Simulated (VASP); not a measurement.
Crystal: MgI2.

```
I Mg
1.0
     4.16742    0.00000    0.00000
    -2.08371    3.60909    0.00000
     0.00000    0.00000    6.92556
I Mg
2 1
Direct
  0.66667 0.33333 0.75000
  0.33333 0.66667 0.25000
  0.00000 0.00000 0.00000
```

Base run:

* Program: VASP 6.6.1
* Functional: r2SCAN
* Potentials or basis: VASP PAW PBE potentials, release 64 (I, Mg)
* Cutoff: 520 eV
* k mesh: 8 × 8 × 4
* Occupations: fermi-dirac, width 0.05 eV
* Spin: no spin polarisation

Its results: band gap on the k mesh 4.07 eV (least direct gap 4.34 eV); pressure -0.6 GPa; largest force 0.399 eV/Å.

Task: The run is repeated on the same cell with these changes: functional from r2SCAN to LDA; potentials or basis from VASP PAW PBE potentials, release 64 (I, Mg) to VASP PAW LDA potentials, release 64 (I, Mg). What comes out?

Result: Band gap on the k mesh 3.29 eV (least direct gap 3.30 eV); pressure -2.6 GPa; largest force 0.465 eV/Å.

Caveats: spin-orbit coupling is left out, which moves the levels of the heavy elements; the PAW data sets were made with another functional, which shifts forces and pressure a little (at least some runs).

A k mesh can miss the band edges.

Wall time of the runs with 3 atoms in the input: LDA single point, 35 s; r2SCAN single point, 4.3 min. They ran on one MPI rank of Intel Xeon Platinum 8259CL (Skylake/Cascade Lake). Launch command: `mpirun -np 1 vasp_std > vasp.out`. Each time covers all that its run computed. The hosts were shared, so the times are rough.
